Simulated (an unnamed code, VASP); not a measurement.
Given: the input of a run of the unnamed code on ZrO2.

Contents of input.yaml:

```yaml
crystal:
  lattice:
    - [5.26, 0.0, 0.0]
    - [0.0, 5.068, 0.0]
    - [0.0, 0.0, 5.077]
  atoms:
    - { symbol: Zr, position: [0.53, 0.733, 0.25] }
    - { symbol: Zr, position: [0.47, 0.267, 0.75] }
    - { symbol: Zr, position: [0.03, 0.267, 0.25] }
    - { symbol: Zr, position: [0.97, 0.733, 0.75] }
    - { symbol: O, position: [0.729, 0.463, 0.5] }
    - { symbol: O, position: [0.271, 0.537, 0.0] }
    - { symbol: O, position: [0.229, 0.537, 0.5] }
    - { symbol: O, position: [0.771, 0.463, 0.0] }
    - { symbol: O, position: [0.861, 0.932, 0.394] }
    - { symbol: O, position: [0.139, 0.068, 0.894] }
    - { symbol: O, position: [0.361, 0.068, 0.394] }
    - { symbol: O, position: [0.639, 0.932, 0.894] }
hamiltonian:
  xc: pbe
  pseudopotentials: { kind: paw }
kpoints:
  mp_grid: { grid: [5, 5, 5] }
scf:
  occupations: { method: gaussian, width: 0.012 }
output:
  forces: true
  stress: true
  eigenvalues: true
```

Potentials or basis: unnamed-code PAW.

Command:

```sh
$ dft run input.yaml --threads 4 --pin off --max-ram 11264MiB --backend cpu --events-out ev --progress --plain --runs-dir out
```

Question: Set up the same calculation for VASP 6.6.1. Potentials there: VASP PAW PBE potentials, release 64 (Zr_sv, O).

Answer: As run (the cutoff follows the program's own potentials):

The input INCAR:

```
SYSTEM = ZrO2
  PREC = Accurate
  ENCUT = 600
  EDIFF = 1E-6
  ISMEAR = 0
  SIGMA = 0.012
  LREAL = .False.
  LASPH = .True.
  NELM = 120
  ALGO = Normal
  ISIF = 2
  LWAVE = .False.
  LCHARG = .False.
  GGA = PE
  NBANDS = 60
  GGA_COMPAT = .False.
```

File KPOINTS:

```
Automatic mesh
0
Gamma
  5 5 5
  0 0 0
```

File POSCAR:

```
ZrO2
1.0
    5.2600000000      0.0000000000      0.0000000000
    0.0000000000      5.0680000000      0.0000000000
    0.0000000000      0.0000000000      5.0770000000
Zr O
4 8
Direct
    0.5300000000      0.7330000000      0.2500000000
    0.4700000000      0.2670000000      0.7500000000
    0.0300000000      0.2670000000      0.2500000000
    0.9700000000      0.7330000000      0.7500000000
    0.7290000000      0.4630000000      0.5000000000
    0.2710000000      0.5370000000      0.0000000000
    0.2290000000      0.5370000000      0.5000000000
    0.7710000000      0.4630000000      0.0000000000
    0.8610000000      0.9320000000      0.3940000000
    0.1390000000      0.0680000000      0.8940000000
    0.3610000000      0.0680000000      0.3940000000
    0.6390000000      0.9320000000      0.8940000000
```

Potentials or basis: VASP PAW PBE potentials, release 64 (Zr_sv, O).

The run is started by

```sh
$ cat potpaw_PBE.64/Zr_sv/POTCAR potpaw_PBE.64/O/POTCAR > POTCAR
$ mpirun -np 1 vasp_std > vasp.out
```

Both were run:

|  | VASP | unnamed code | unnamed code less VASP |
| --- | --- | --- | --- |
| gap on the k mesh at the Fermi level (eV) | 3.88 | 3.89 | +0.005 |
| least direct gap on the mesh (eV) | 4.07 | 4.08 | +0.006 |
| pressure (GPa) | 6.3 | 6.2 | -0.11 |
| traceless stress, the component that is largest in VASP (GPa) | -0.76 | -0.80 | -0.041 |
| rms of the force components (eV/Å) | 0.119 | 0.120 | +0.0008 |

Atom by atom the forces differ by 0.006 eV/Å (rms over components). The functional is the same, so the differences come from potentials, cutoffs and numerics.

Noted on the unnamed code's run: odd divisions of the mesh miss points on the zone boundary, where band edges often lie, so the gap on the mesh can be too wide.

Time and hardware:

|  | unnamed code | VASP |
| --- | --- | --- |
| wall time | 2 s | not given |
| run on | 4 threads | 1 core |
| processor | AMD EPYC 9R45 (Zen 5) | AMD EPYC 7R13 |
| launch command | `dft run input.yaml --threads 4 --pin off --max-ram 11264MiB --backend cpu --events-out ev --progress --plain --runs-dir out` | `mpirun -np 1 vasp_std > vasp.out` |

Each time is that of a single run on a host shared with other jobs, which can slow it. A run may also have computed things that aren't shown. The unnamed code was a development build.
